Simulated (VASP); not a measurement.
CeF2: single point with PBEsol

CeF2:

```
Ce F
1.0
     3.37878    0.00000    0.00000
    -1.68939    2.92611    0.00000
     0.00000    0.00000    5.43440
Ce F
1 2
Direct
  0.00000 0.00000 0.00000
  0.33333 0.66667 0.26134
  0.66667 0.33333 0.74234
```

This cell differs from its parent crystal: atom 2 (F) moved 0.02 Å along z.

```json
{"Program": "VASP 6.6.1", "Task": "single point", "Functional": "PBEsol", "Potentials or basis": "VASP PAW PBE potentials, release 64 (Ce, F)", "Cutoff": "520 eV", "k mesh": "10 × 10 × 6", "Occupations": "gaussian, width 0.05 eV", "Spin": "collinear spin", "Starting moments": "[0.05, 0.0, 0.0] μB", "Dipole correction": "no", "Further INCAR settings": "ALGO = Normal; EDIFF = 1e-06; NBANDS = 24"}
```

```json
{
 "Pressure": "-0.9 GPa",
 "Largest force": "0.147 eV/Å",
 "Band gap on the k mesh": "0.10 eV (least direct gap 0.12 eV)",
 "Net moment": "0.00 μB per cell",
 "Valence electrons inside the program's atomic spheres": "Ce 9.76; F 6.07"
}
```

Forces in eV/Å, atoms in the order of the input:
```
Ce   0.000  0.000  0.121
F    0.000  0.000 -0.147
F    0.000  0.000  0.026
```

Stress tensor (GPa, compression positive):
```
-0.81  0.00  0.00
 0.00 -0.81  0.00
 0.00  0.00 -0.96
```

Levels at points of the mesh, in eV from the valence-band top:
Spin up:
```
           k point  band 10  band 11  band 12  band 13  band 14  band 15  band 16  band 17
(0.00, 0.00, 0.00)    -6.30    -6.30    -6.28    -0.04     0.49     0.49     0.53     0.61
(0.50, 0.00, 0.00)    -6.49    -6.16    -5.77    -0.50     0.17     0.21     0.41     0.48
(0.00, 0.00, 0.50)    -6.87    -6.36    -6.36    -0.04     0.50     0.50     0.59     0.70
(0.50, 0.00, 0.50)    -6.25    -6.05    -5.95    -0.42     0.17     0.21     0.40     0.45
```
Spin down:
```csv
k point,band 10,band 11,band 12,band 13,band 14,band 15,band 16,band 17
"(0.00, 0.00, 0.00)",-6.30,-6.30,-6.28,-0.04,0.49,0.49,0.53,0.61
"(0.50, 0.00, 0.00)",-6.49,-6.16,-5.77,-0.50,0.17,0.21,0.41,0.48
"(0.00, 0.00, 0.50)",-6.87,-6.36,-6.36,-0.04,0.50,0.50,0.59,0.70
"(0.50, 0.00, 0.50)",-6.25,-6.05,-5.95,-0.42,0.17,0.21,0.40,0.45
```

It took 2.7 min on 1 thread of AMD EPYC 7R13 Processor (Zen 3), on a shared host, peak memory 0.28 GiB.

Caveat: the cell differs from its parent crystal (atom 2 (F) moved 0.02 Å along z); the magnetic or orbital state may not be the lowest; the PAW data sets were made with another functional, which shifts forces and pressure a little; spin-orbit coupling is left out, which moves the levels of the heavy elements; semilocal functionals describe open f shells poorly, which spoils levels, moments and volumes. A k mesh can miss the band edges.
